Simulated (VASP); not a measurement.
# Sc in VASP: a series of runs, part 2 of 2

VASP 6.6.1. The steps go on from the part before.

**4. Single point, PBEsol (strain -0.030 along x and y, +0.000 along z)**

INCAR

```
SYSTEM = Sc
ALGO     = Normal         ! electronic algorithm
EDIFF    = 1E-7           ! SCF threshold, eV
ENCUT    = 520            ! plane-wave cutoff, eV
GGA      = PS             ! functional
ISIF     = 2              ! what is computed and relaxed
ISMEAR   = 0              ! smearing method
LASPH    = .TRUE.         ! aspherical terms in the spheres
LCHARG   = .TRUE.         ! write CHGCAR
LELF     = .TRUE.         ! ELF
LREAL    = .FALSE.        ! projectors in reciprocal space
LVHAR    = .TRUE.       
LWAVE    = .FALSE.        ! write WAVECAR
NBANDS   = 12             ! bands
NELM     = 60             ! most SCF steps
PREC     = Accurate       ! precision mode
SIGMA    = 0.15           ! smearing width, eV
```

KPOINTS

```
k-points
0
G
  18 18 18
  0 0 0
```

POSCAR

```
Sc
1.0
    0.0000000000      2.2023850000      2.2705000000
    2.2023850000      0.0000000000      2.2705000000
    2.2023850000      2.2023850000      0.0000000000
Sc
1
Direct
    0.0000000000      0.0000000000      0.0000000000
```

Started as:

```bash
cat potpaw_PBE.64/Sc_sv/POTCAR > POTCAR
mpirun -np 1 vasp_std > vasp.out
```

Run time: 33 s. Hardware: 1 thread of Intel Xeon 6975P-C (Granite Rapids), shared host; peak memory 0.23 GiB.

The run converged. Its results:

| Quantity | Value |
| --- | --- |
| Free energy | -6.5478 eV |
| Pressure | 4.2 GPa |
| Band gap on the k mesh | zero (an odd number of electrons rules out a gap without spin polarisation) |

Stress tensor (GPa, compression positive):
```
4.50 0.00 0.00
0.00 4.50 0.00
0.00 0.00 3.49
```

Levels at points of the mesh, in eV from the Fermi level:
| k point | band 2 | band 3 | band 4 | band 5 | band 6 | band 7 | band 8 | band 9 |
| --- | --- | --- | --- | --- | --- | --- | --- | --- |
| (0.00, 0.00, 0.00) | -27.35 | -27.35 | -27.35 | -5.40 | 1.58 | 1.81 | 1.81 | 3.19 |
| (0.50, 0.00, 0.00) | -27.94 | -27.44 | -27.42 | -1.91 | 0.48 | 1.47 | 1.72 | 4.33 |
| (0.50, 0.50, 0.00) | -27.89 | -27.54 | -27.54 | -1.80 | -0.76 | 2.04 | 4.39 | 4.65 |
| (0.50, 0.00, 0.50) | -27.90 | -27.59 | -27.55 | -1.77 | -0.83 | 2.51 | 4.37 | 4.57 |

Caveat: the cell differs from its parent crystal (strain -0.030 along x and y, +0.000 along z); the cell stands under pressure; the PAW data sets were made with another functional, which shifts forces and pressure a little.

**5. Single point, PBEsol (strain -0.015 along x and y, -0.030 along z)**

INCAR

```
SYSTEM = Sc
  PREC = Accurate
  ENCUT = 520
  EDIFF = 1E-6
  ISMEAR = 0
  SIGMA = 0.15
  LREAL = .False.
  LASPH = .True.
  NELM = 60
  ALGO = Fast
  ISIF = 2
  LWAVE = .False.
  LCHARG = .False.
  GGA = PS
  NBANDS = 12
```

KPOINTS

```
Automatic mesh
0
Gamma
  18 18 18
  0 0 0
```

POSCAR

```
Sc
1.0
    0.0000000000      2.2364425000      2.2023850000
    2.2364425000      0.0000000000      2.2023850000
    2.2364425000      2.2364425000      0.0000000000
Sc
1
Direct
    0.0000000000      0.0000000000      0.0000000000
```

Potentials or basis: VASP PAW PBE potentials, release 64 (Sc_sv).

Started as:

```bash
cat potpaw_PBE.64/Sc_sv/POTCAR > POTCAR
mpirun -np 1 vasp_std > vasp.out
```

OUTCAR:

```text
SYSTEM = Sc
   PREC = Accurate
   ENCUT = 520
   EDIFF = 1E-6
   ISMEAR = 0
   LREAL = .False.
   LASPH = .True.
   NELM = 60
   ISIF = 2
   GGA = PS

 ion  position               nearest neighbor table
   1  0.000  0.000  0.000-

  LATTYP: Found a body centered tetragonal cell.
 ALAT       =     3.1628073150
 C/A-ratio  =     1.3926773152

  Lattice vectors:

 A1 = (   0.0000000000,  -2.2364425000,  -2.2023850000)
 A2 = (   0.0000000000,   2.2364425000,  -2.2023850000)
 A3 = (   2.2364425000,   0.0000000000,   2.2023850000)

Analysis of symmetry for initial positions (statically):
=====================================================================
 Subroutine PRICEL returns:
 Original cell was already a primitive cell.

 Routine SETGRP: Setting up the symmetry group for a
 body centered tetragonal supercell.

 Subroutine GETGRP returns: Found 16 space group operations
 (whereof 16 operations were pure point group operations)
 out of a pool of 16 trial point group operations.

The static configuration has the point symmetry D_4h.

Analysis of symmetry for dynamics (positions and initial velocities):
=====================================================================
 Subroutine PRICEL returns:
[... 161 lines left out ...]
 Fermi energy:         4.3190084731

 k-point     1 :       0.0000    0.0000    0.0000
  band No.  band energies     occupation
      1     -44.6091      2.00000
      2     -23.0329      2.00000
      3     -23.0329      2.00000
      4     -23.0327      2.00000
      5      -1.0802      2.00000
      6       6.0095      0.00000
      7       6.0095      0.00000
      8       6.1197      0.00000
      9       7.5836      0.00000
     10       7.7158      0.00000
     11      17.4679      0.00000
     12      21.1918      0.00000
[... 331 lines left out ...]
 k-point    24 :      -0.2222    0.0556    0.0000
  band No.  band energies     occupation
      1     -44.5615      2.00000
      2     -23.3142      2.00000
      3     -23.0854      2.00000
      4     -23.0651      2.00000
      5       0.4642      2.00000
      6       5.1166      0.00000
      7       6.2894      0.00000
      8       6.3028      0.00000
      9       7.4060      0.00000
     10       7.9234      0.00000
     11      16.0555      0.00000
     12      18.2482      0.00000

 [... further k-points ...]
[... 5 lines left out ...]
  --------------------------------------------------------------------------------------
  -------------------------------------------------------------------------------------
  Total        0.5417840      0.5417840      0.6064843      0.0000000     -0.0000000      0.0000000
  in kB       39.4001659     39.4001659     44.1053687      0.0000000     -0.0000000      0.0000000
  external PRESSURE =      40.9685669 kB  Pullay stress =       0.0000000 kB

 VOLUME and BASIS-vectors are now :
 -----------------------------------------------------------------------------
  energy-cutoff  :      520.00
  volume of cell :       22.03
      direct lattice vectors                 reciprocal lattice vectors
     0.000000000  2.236442500  2.202385000    -0.223569352  0.223569352  0.227026610
     2.236442500  0.000000000  2.202385000     0.223569352 -0.223569352  0.227026610
     2.236442500  2.236442500  0.000000000     0.223569352  0.223569352 -0.227026610

 POSITION                                       TOTAL-FORCE (eV/Angst)
 -----------------------------------------------------------------------------------
      0.00000      0.00000      0.00000         0.000000      0.000000      0.000000
 -----------------------------------------------------------------------------------
    total drift:                                0.000000      0.000000     -0.000000

  FREE ENERGIE OF THE ION-ELECTRON SYSTEM (eV)
  ---------------------------------------------------
  free  energy   TOTEN  =        -6.5489830674 eV

  energy  without entropy=       -6.5305357959  energy(sigma->0) =       -6.53975943
```

OSZICAR:

```text
N       E                     dE             d eps       ncg     rms          rms(c)
DAV:   1     0.727400776227E+02    0.72740E+02   -0.51378E+03 11544   0.919E+02
DAV:   2    -0.582545833611E+01   -0.78566E+02   -0.76916E+02 11528   0.286E+02
DAV:   3    -0.719564546881E+01   -0.13702E+01   -0.13400E+01 15236   0.495E+01
DAV:   4    -0.721665655316E+01   -0.21011E-01   -0.20998E-01 14248   0.493E+00
DAV:   5    -0.721698626085E+01   -0.32971E-03   -0.32970E-03 15592   0.584E-01    0.623E+00
RMM:   6    -0.661369664086E+01    0.60329E+00   -0.61607E-01 11966   0.105E+01    0.190E+00
RMM:   7    -0.655475526683E+01    0.58941E-01   -0.65461E-01 14802   0.696E+00    0.712E-01
RMM:   8    -0.654971086930E+01    0.50444E-02   -0.35815E-02 12658   0.285E+00    0.480E-01
RMM:   9    -0.654924781723E+01    0.46305E-03   -0.13666E-02 15361   0.985E-01    0.138E-01
RMM:  10    -0.654893078664E+01    0.31703E-03   -0.22369E-03 14892   0.555E-01    0.442E-02
RMM:  11    -0.654898219411E+01   -0.51407E-04   -0.60003E-04 14474   0.169E-01    0.436E-02
RMM:  12    -0.654898109973E+01    0.10944E-05   -0.63968E-05 14027   0.100E-01    0.223E-03
RMM:  13    -0.654898297591E+01   -0.18762E-05   -0.20236E-05 12792   0.364E-02    0.284E-03
RMM:  14    -0.654898306742E+01   -0.91508E-07   -0.18816E-06 10807   0.185E-02
   1 F= -.65489831E+01 E0= -.65397594E+01  d E =-.184473E-01
```

Wall time 41 s (1 thread of Intel Xeon 6975P-C (Granite Rapids), shared host); peak memory 0.23 GiB.

What came out:

```
Free energy            : -6.5490 eV
Pressure               : 4.1 GPa
Band gap on the k mesh : zero (an odd number of electrons rules out a gap without spin polarisation)
```

Caveat: the cell differs from its parent crystal (strain -0.015 along x and y, -0.030 along z); the cell stands under pressure; the PAW data sets were made with another functional, which shifts forces and pressure a little.

**6. Single point, PBEsol (strain -0.030 along x and y, +0.015 along z)**

INCAR

```
SYSTEM = Sc
PREC = Accurate
ENCUT = 520
EDIFF = 1E-7
ISMEAR = 0
SIGMA = 0.15
LREAL = .False.
LASPH = .True.
NELM = 80
ALGO = Fast
ISIF = 2
LWAVE = .False.
LCHARG = .True.
GGA = PS
LELF = .True.
LVHAR = .True.
NBANDS = 12
```

KPOINTS

```
regular mesh
0
Gamma
  18 18 18
  0 0 0
```

POSCAR

```
Sc
1.0
    0.0000000000      2.2023850000      2.3045575000
    2.2023850000      0.0000000000      2.3045575000
    2.2023850000      2.2023850000      0.0000000000
Sc
1
Direct
    0.0000000000      0.0000000000      0.0000000000
```

Potentials or basis: VASP PAW PBE potentials, release 64 (Sc_sv).

Started as:

```bash
cat potpaw_PBE.64/Sc_sv/POTCAR > POTCAR
mpirun -np 1 vasp_std > vasp.out
```

It took 43 s on 1 thread of Intel Xeon 6975P-C (Granite Rapids), shared host; peak memory 0.24 GiB.

It converged, with:

| Property | Result |
| --- | --- |
| Free energy | -6.5538 eV |
| Pressure | 3.2 GPa |
| Band gap on the k mesh | zero (an odd number of electrons rules out a gap without spin polarisation) |

Stress tensor (GPa, compression positive):
```
3.69 0.00 0.00
0.00 3.69 0.00
0.00 0.00 2.18
```

Levels at points of the mesh, in eV from the Fermi level:
```csv
k point,band 1,band 2,band 3,band 4,band 5,band 6,band 7,band 8,band 9,band 10
"(0.00, 0.00, 0.00)",-48.97,-27.40,-27.40,-27.40,-5.37,1.49,1.83,1.83,3.07,3.47
"(0.50, 0.00, 0.00)",-48.88,-27.96,-27.49,-27.46,-1.90,0.45,1.39,1.76,4.24,4.38
"(0.50, 0.50, 0.00)",-48.86,-27.92,-27.57,-27.57,-1.78,-0.71,1.83,4.32,4.57,4.57
"(0.50, 0.00, 0.50)",-48.84,-27.93,-27.64,-27.59,-1.73,-0.81,2.53,4.28,4.45,4.71
```

Caveat: the cell differs from its parent crystal (strain -0.030 along x and y, +0.015 along z); the cell stands under pressure; the PAW data sets were made with another functional, which shifts forces and pressure a little.

**7. Summary**

| cell | gap on the mesh (eV) | pressure (GPa) |
| --- | --- | --- |
| a = 3.307 Å, angles 60.0°, 1 atom | none | -3.8 |
| a = 3.139, b = 3.139, c = 3.115 Å, angles 60.3, 60.3, 59.5°, 1 atom | none | 5.2 |
| a = 3.163, b = 3.163, c = 3.115 Å, angles 60.5, 60.5, 59.0°, 1 atom | none | 4.2 |
| a = 3.139, b = 3.139, c = 3.163 Å, angles 59.7, 59.7, 60.5°, 1 atom | none | 4.1 |
| a = 3.188, b = 3.188, c = 3.115 Å, angles 60.8, 60.8, 58.5°, 1 atom | none | 3.2 |

Alike in all rows: task single point; level PBEsol; potentials or basis VASP PAW PBE potentials, release 64 (Sc_sv); no spin polarisation; k mesh 18 × 18 × 18; cutoff (eV) 520; smearing gaussian 0.15 eV.

Caveats: the PAW data sets were made with another functional, which shifts forces and pressure a little; the cell stands under pressure (at least some runs); the cell stands under tension (at least some runs).

Absolute energies hang on the potentials; compare differences alone.
